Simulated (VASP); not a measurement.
# LiPr3N2 in VASP: single point with PBE

Aim: the single point of LiPr3N2 with PBE.

All numbers are computed with VASP 6.6.1; they aren't measurements. Logs are shortened: lines on timing, memory, paths and dates and some standing lists are left out, and cuts for length are marked.

**1. The cell of the first run**

The typed cell holds 6 atoms: a = 4.495 Å, b = 4.495 Å, c = 8.469 Å, α = 90.00°, β = 90.00°, γ = 89.99°.

The cell was generated, and may not be a known phase.

**2. Single point, PBE**

File INCAR:

```
SYSTEM = LiPr3N2
  PREC = Accurate
  ENCUT = 750
  EDIFF = 1E-6
  ISMEAR = 0
  SIGMA = 0.2
  LREAL = .False.
  LASPH = .True.
  NELM = 200
  ALGO = Normal
  ISIF = 2
  LWAVE = .False.
  LCHARG = .False.
  GGA = PE
  NBANDS = 32
  GGA_COMPAT = .False.
  LMAXMIX = 6
```

File KPOINTS:

```
Automatic mesh
0
Gamma
  4 4 2
  0 0 0
```

File POSCAR:

```
LiPr3N2
1.0
    3.1786316732     -3.1783453868      0.0000000000
    3.1786316732      3.1783453868      0.0000000000
    0.0000000000      0.0000000000      8.4686747999
Li Pr N
1 3 2
Direct
    0.0000000000      0.0000000000      0.5000000000
    0.0000000000      0.0000000000      0.2018832472
    0.0000000000      0.0000000000      0.7981167528
    0.5000000000      0.5000000000      0.5000000000
    0.0000000000      0.5000000000      0.5000000000
    0.5000000000      0.0000000000      0.5000000000
```

Potentials or basis: VASP PAW PBE potentials, release 64 (Li_sv, Pr_3, N), 4f in core.

Run with:

```
> cat potpaw_PBE.64/Li_sv/POTCAR potpaw_PBE.64/Pr_3/POTCAR potpaw_PBE.64/N/POTCAR > POTCAR
> mpirun -np 1 vasp_std > vasp.out
```

OUTCAR:

```text
SYSTEM = LiPr3N2
   PREC = Accurate
   ENCUT = 750
   EDIFF = 1E-6
   ISMEAR = 0
   LREAL = .False.
   LASPH = .True.
   NELM = 200
   ISIF = 2
   GGA = PE

 ion  position               nearest neighbor table
   1  0.000  0.000  0.500-   2 2.52   3 2.52   4 3.18   4 3.18   4 3.18   4 3.18
   2  0.000  0.000  0.202-   1 2.52   3 3.42
   3  0.000  0.000  0.798-   1 2.52   2 3.42
   4  0.500  0.500  0.500-   5 2.25   6 2.25   6 2.25   5 2.25   1 3.18   1 3.18   1 3.18   1 3.18

   5  0.000  0.500  0.500-   4 2.25   4 2.25
   6  0.500  0.000  0.500-   4 2.25   4 2.25

  LATTYP: Found a base centered orthorhombic cell.
 ALAT       =     6.3566907736
 B/A-ratio  =     1.0000900740
 C/A-ratio  =     1.3322458338

  Lattice vectors:

 A1 = (  -3.1786316732,  -3.1783453868,   0.0000000000)
 A2 = (   3.1786316732,  -3.1783453868,   0.0000000000)
 A3 = (   0.0000000000,   0.0000000000,   8.4686747999)

Analysis of symmetry for initial positions (statically):
=====================================================================
 Subroutine PRICEL returns:
 Original cell was already a primitive cell.

 Routine SETGRP: Setting up the symmetry group for a
 base centered orthorhombic supercell.

 Subroutine GETGRP returns: Found  8 space group operations
 (whereof  8 operations were pure point group operations)
 out of a pool of  8 trial point group operations.

The static configuration has the point symmetry D_2h.

Analysis of symmetry for dynamics (positions and initial velocities):
=====================================================================
 Subroutine PRICEL returns:
 Original cell was already a primitive cell.

 Routine SETGRP: Setting up the symmetry group for a
 base centered orthorhombic supercell.

 Subroutine GETGRP returns: Found  8 space group operations
 (whereof  8 operations were pure point group operations)
 out of a pool of  8 trial point group operations.

The dynamic configuration has the point symmetry D_2h.

 Subroutine INISYM returns: Found  8 space group operations
 (whereof  8 operations are pure point group operations),
 and found     1 'primitive' translations

----------------------------------------------------------------------------------------

                                     Primitive cell

  volume of cell :     171.1145

  direct lattice vectors                    reciprocal lattice vectors
     3.178631673 -3.178345387  0.000000000     0.157300389 -0.157314558  0.000000000
     3.178631673  3.178345387  0.000000000     0.157300389  0.157314558  0.000000000
     0.000000000  0.000000000  8.468674800     0.000000000  0.000000000  0.118082229

  length of vectors
     4.495061592  4.495061592  8.468674800     0.222466363  0.222466363  0.118082229

  position of ions in fractional coordinates (direct lattice)
     0.000000000  0.000000000  0.500000000
     0.000000000  0.000000000  0.201883247
     0.000000000  0.000000000  0.798116753
     0.500000000  0.500000000  0.500000000
     0.000000000  0.500000000  0.500000000
     0.500000000  0.000000000  0.500000000

  ion indices of the primitive-cell ions
   primitive index   ion index
                 1           1
                 2           2
                 3           3
                 4           4
                 5           5
                 6           6

----------------------------------------------------------------------------------------

 KPOINTS: Automatic mesh

Automatic generation of k-mesh.
 Grid dimensions read from file:
 generate k-points for:    4    4    2

 Generating k-lattice:

  Cartesian coordinates                     Fractional coordinates (reciprocal lattice)
     0.039325097 -0.039328640  0.000000000     0.250000000  0.000000000  0.000000000
     0.039325097  0.039328640  0.000000000     0.000000000  0.250000000  0.000000000
     0.000000000  0.000000000  0.059041115     0.000000000  0.000000000  0.500000000

  Length of vectors
     0.055616591  0.055616591  0.059041115

  Shift w.r.t. Gamma in fractional coordinates (k-lattice)
     0.000000000  0.000000000  0.000000000

 Subroutine IBZKPT returns following result:
 ===========================================

 Found     14 irreducible k-points:

 Following reciprocal coordinates:
            Coordinates               Weight
  0.000000  0.000000  0.000000      1.000000
  0.250000  0.000000  0.000000      4.000000
  0.500000  0.000000  0.000000      2.000000
  0.250000  0.250000  0.000000      2.000000
  0.500000  0.250000  0.000000      4.000000
 -0.250000  0.250000  0.000000      2.000000
  0.500000  0.500000  0.000000      1.000000
  0.000000  0.000000  0.500000      1.000000
  0.250000  0.000000  0.500000      4.000000
  0.500000  0.000000  0.500000      2.000000
  0.250000  0.250000  0.500000      2.000000
  0.500000  0.250000  0.500000      4.000000
 -0.250000  0.250000  0.500000      2.000000
  0.500000  0.500000  0.500000      1.000000
   k-points           NKPTS =     14   k-points in BZ     NKDIM =     14   number of bands    NBANDS=     32
   number of dos      NEDOS =    301   number of ions     NIONS =      6
   total plane-waves  NPLWV = 128000
   dimension x,y,z NGX =    40 NGY =   40 NGZ =   80
   dimension x,y,z NGXF=    80 NGYF=   80 NGZF=  160
   ions per type =               1   3   2
   NGX,Y,Z   is equivalent  to a cutoff of  14.79, 14.79, 15.70 a.u.
   NGXF,Y,Z  is equivalent  to a cutoff of  29.59, 29.59, 31.41 a.u.
 SYSTEM =  LiPr3N2
   PREC   = accura    normal or accurate (medium, high low for compatibility)
   ISTART =      0    job   : 0-new  1-cont  2-samecut
   ICHARG =      2    charge: 1-file 2-atom 10-const
   ISPIN  =      1    spin polarized calculation?
   LNONCOLLINEAR =      F non collinear calculations
   LSORBIT =      F    spin-orbit coupling
   LASPH  =      T    aspherical Exc in radial PAW
   ENCUT  =  750.0 eV  55.12 Ry    7.42 a.u.  10.04 10.04 18.91*2*pi/ulx,y,z
   NELM   =    200;   NELMIN=  2; NELMDL= -5     # of ELM steps
   EDIFF  = 0.1E-05   stopping-criterion for ELM
   LREAL  =      F    real-space projection
   EDIFFG = 0.1E-04   stopping-criterion for IOM
   NSW    =      0    number of steps for IOM
   IBRION =     -1    ionic relax: 0-MD 1-quasi-New 2-CG
   NFREE  =      0    steps in history (QN), initial steepest desc. (CG)
   ISIF   =      2    stress and relaxation
   ISYM   =      2    0-nonsym 1-usesym 2-fastsym
   POTIM  = 0.5000    time-step for ionic-motion
   TEBEG  =    0.0;   TEEND  =   0.0 temperature during run
   PSTRESS=    0.0 pullay stress
   NELECT =      46.0000    total number of electrons
   NUPDOWN=      -1.0000    fix difference up-down
   EMIN   =  10.00;   EMAX   =-10.00  energy-range for DOS
   EFERMI =   0.00;   METHOD = LEGACY
   ISMEAR =     0;   SIGMA  =   0.20  broadening in eV -4-tet -1-fermi 0-gaus
   EFERMI_NEDOS =   21; number of points for ismear=-14 and -15
   IALGO  =     38    algorithm
   IMIX   =      4    mixing-type and parameters
     AMIX     =   0.40;   BMIX     =  1.00
     AMIX_MAG =   1.60;   BMIX_MAG =  1.00
  volume/ion in A,a.u.               =      28.52       192.46
  Fermi-wavevector in a.u.,A,eV,Ry     =   1.056571  1.996629 15.188748  1.116341
  Thomas-Fermi vector in A             =   2.191811
   LORBIT       =      0    0 simple, 1 ext, 2 COOP (PROOUT), +10 PAW based schemes
   GGA     = PE    functional components
   LHFCALC =     F    Hartree Fock is set to
   AEXX    =    0.0000 exact exchange contribution
   IVDW    =     0    specifies the selected vdW correction
   LEPSILON=     F    determine dielectric tensor
   LRPA    =     F    only Hartree local field effects (RPA)
 non-spin polarized calculation
 Gauss-broadening in eV      SIGMA  =   0.20
  energy-cutoff  :      750.00
  volume of cell :      171.11
 maximum number of plane-waves:      8016
   NGX = 21   NGY = 21   NGZ = 37

 number of electron      45.9999999 magnetization

 Free energy of the ion-electron system (eV)
  ---------------------------------------------------
  ext. energy  EPLUGINS =         0.00000000
  ---------------------------------------------------
  free energy    TOTEN  =       -30.62898755 eV

  energy without entropy =      -30.48984106  energy(sigma->0) =      -30.55941431

 E-fermi :   2.2663     XC(G=0):  -8.5406

 val. band max:        2.2621034511   @ k =   0.2500   0.0000   0.0000
 cond. band min:       2.3302907577   @ k =   0.5000   0.0000   0.5000
 fundamental gap:      0.0681873066
 Fermi energy:         2.2662570068

 k-point     1 :       0.0000    0.0000    0.0000
  band No.  band energies     occupation
      1     -43.8709      2.00000
      2     -35.3492      2.00000
      3     -35.2995      2.00000
      4     -32.8553      2.00000
      5     -17.4740      2.00000
      6     -17.2254      2.00000
[... 24 lines left out ...]
     31       3.9295      0.00000
     32       4.4737      0.00000

 k-point     2 :       0.2500    0.0000    0.0000
  band No.  band energies     occupation
      1     -43.8708      2.00000
      2     -35.3475      2.00000
      3     -35.2980      2.00000
      4     -32.8500      2.00000
      5     -17.4765      2.00000
      6     -17.2671      2.00000
[... 24 lines left out ...]
     31       4.5103      0.00000
     32       4.5316      0.00000
[... 383 lines left out ...]
     31       4.2959      0.00000
     32       4.9068      0.00000

 k-point    14 :       0.5000    0.5000    0.5000
  band No.  band energies     occupation
      1     -43.8706      2.00000
      2     -35.3452      2.00000
      3     -35.2908      2.00000
      4     -32.8331      2.00000
      5     -17.4655      2.00000
      6     -17.2950      2.00000
[... 24 lines left out ...]
     31       5.5285      0.00000
     32       6.1274      0.00000

------------------------ aborting loop because EDIFF is reached ----------------------------------------

  FORCE on cell =-STRESS in cart. coord.  units (eV):
  Direction    XX          YY          ZZ          XY          YZ          ZX
  --------------------------------------------------------------------------------------
  -------------------------------------------------------------------------------------
  Total       -0.4108551     -0.4042836      0.1325805      0.0000000      0.0000000      0.0000000
  in kB       -3.8469140     -3.7853837      1.2413767      0.0000000      0.0000000      0.0000000
  external PRESSURE =      -2.1303070 kB  Pullay stress =       0.0000000 kB

 VOLUME and BASIS-vectors are now :
 -----------------------------------------------------------------------------
  energy-cutoff  :      750.00
  volume of cell :      171.11
      direct lattice vectors                 reciprocal lattice vectors
     3.178631673 -3.178345387  0.000000000     0.157300389 -0.157314558  0.000000000
     3.178631673  3.178345387  0.000000000     0.157300389  0.157314558  0.000000000
     0.000000000  0.000000000  8.468674800     0.000000000  0.000000000  0.118082229

 POSITION                                       TOTAL-FORCE (eV/Angst)
 -----------------------------------------------------------------------------------
      0.00000      0.00000      4.23434        -0.000000     -0.000000      0.000000
      0.00000      0.00000      1.70968        -0.000000     -0.000000     -0.005107
      0.00000      0.00000      6.75899         0.000000     -0.000000      0.005107
      3.17863      0.00000      4.23434         0.000000      0.000000      0.000000
      1.58932      1.58917      4.23434        -0.000000     -0.000000      0.000000
      1.58932     -1.58917      4.23434        -0.000000     -0.000000      0.000000
 -----------------------------------------------------------------------------------
    total drift:                                0.000000      0.000000     -0.000000

  FREE ENERGIE OF THE ION-ELECTRON SYSTEM (eV)
  ---------------------------------------------------
  free  energy   TOTEN  =       -30.6289875527 eV

  energy  without entropy=      -30.4898410623  energy(sigma->0) =      -30.55941431
```

It took 2.5 min on 1 thread of Intel Xeon Platinum 8488C (Sapphire Rapids), shared host; peak memory 0.42 GiB.

Results:

| Property | Result |
| --- | --- |
| Free energy | -30.6290 eV |
| Pressure | -0.2 GPa |
| Largest force | 0.005 eV/Å |
| Band gap on the k mesh | zero (bands 23 and 24 overlap by 0.76 eV) |

Forces in eV/Å, atoms in the order of the input:
```
Li   0.000  0.000  0.000
Pr   0.000  0.000 -0.005
Pr   0.000  0.000  0.005
Pr   0.000  0.000  0.000
N    0.000  0.000  0.000
N    0.000  0.000  0.000
```

Levels at points of the mesh, in eV from the Fermi level:
| k point | band 21 | band 22 | band 23 | band 24 | band 25 | band 26 |
| --- | --- | --- | --- | --- | --- | --- |
| (0.00, 0.00, 0.00) | -0.27 | -0.08 | -0.05 | 0.31 | 0.31 | 1.23 |
| (0.50, 0.00, 0.00) | -0.68 | -0.52 | 0.18 | 0.24 | 0.35 | 0.78 |
| (0.50, 0.50, 0.00) | -0.93 | -0.71 | -0.09 | -0.09 | 0.15 | 0.44 |
| (0.00, 0.00, 0.50) | -1.04 | -0.26 | 0.31 | 0.31 | 0.46 | 0.60 |
| (0.50, 0.00, 0.50) | -0.41 | -0.28 | 0.06 | 0.16 | 0.25 | 0.34 |
| (0.50, 0.50, 0.50) | -0.71 | -0.52 | -0.45 | -0.44 | 0.23 | 0.23 |

Caveat: the k points lie up to 0.37 Å⁻¹ apart, too coarse for converged energies and pressures of a metal; spin-orbit coupling is left out, which moves the levels of the heavy elements; the 4f electrons are frozen in the core, so they carry no moment and show no levels; the run has no spin polarisation. With open d or f shells a metallic result of PBE can be an artefact of self-interaction; +U or a hybrid may open a gap.

The gap in the log of VASP goes by the Fermi energy; the results here count the filled bands.